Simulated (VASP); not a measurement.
**Sc12H (a cell with a defect): single point with LDA**

Sc12H (a cell with a defect):

```xyz
13
Lattice="6.6200 0.0000 0.0000 -4.9650 8.5996 0.0000 0.0000 0.0000 5.2761" Properties=species:S:1:pos:R:3 pbc="T T T"
Sc   -0.0027   -0.0054    0.0180
Sc    0.0034    1.9136    2.6557
Sc   -1.6617    2.8677    0.0199
Sc   -1.6823    4.7611    2.6453
Sc   -3.3119    5.7246    0.0156
Sc   -3.3137    7.6509    2.6561
Sc    3.3090   -0.0083    0.0185
Sc    3.3006    1.9033    2.6558
Sc    1.6565    2.8703    0.0172
Sc    1.6762    4.7613    2.6434
Sc   -0.0032    5.7318   -0.0890
Sc   -0.0029    7.6839    2.6495
H    -0.0032    5.7380    2.9827
```

- Program: VASP 6.6.1
- Task: single point
- Functional: LDA
- Potentials or basis: VASP PAW LDA potentials, release 64 (Sc_sv, H)
- Cutoff: 520 eV
- k mesh: 4 × 3 × 4
- Occupations: gaussian, width 0.05 eV
- Spin: no spin polarisation

* Pressure: -5.0 GPa
* Largest force: 0.312 eV/Å
* Band gap on the k mesh: zero (an odd number of electrons rules out a gap without spin polarisation)

Forces on the atoms (eV/Å):
```
Sc   0.000  0.005 -0.012
Sc   0.002  0.004 -0.005
Sc  -0.006 -0.006 -0.007
Sc   0.013  0.003 -0.039
Sc   0.000 -0.003 -0.018
Sc  -0.001 -0.002 -0.003
Sc   0.000  0.000 -0.010
Sc  -0.003 -0.005 -0.006
Sc   0.006  0.000 -0.011
Sc  -0.015  0.004 -0.040
Sc   0.000  0.002 -0.129
Sc   0.002 -0.012 -0.032
H    0.002  0.007  0.312
```

Stress tensor (GPa, compression positive):
```
-4.08 -0.04  0.00
-0.04 -4.25  0.01
 0.00  0.01 -6.76
```

Levels at points of the mesh, in eV from the Fermi level:
| k point | band 66 | band 67 | band 68 | band 69 | band 70 | band 71 |
| --- | --- | --- | --- | --- | --- | --- |
| (0.00, 0.00, 0.00) | -0.42 | -0.27 | -0.26 | 0.01 | 0.11 | 0.45 |
| (0.50, 0.00, 0.00) | -0.36 | -0.27 | -0.22 | 0.10 | 0.17 | 0.35 |
| (0.00, 0.00, 0.50) | 0.14 | 0.15 | 0.16 | 0.18 | 0.20 | 0.63 |
| (0.50, 0.00, 0.50) | 0.23 | 0.26 | 0.28 | 0.31 | 0.32 | 0.32 |

Wall time 6.6 min on 2 MPI ranks on Intel(R) Xeon(R) Platinum 8488C (Sapphire Rapids), with other jobs on the host, peak memory 0.55 GiB a rank.
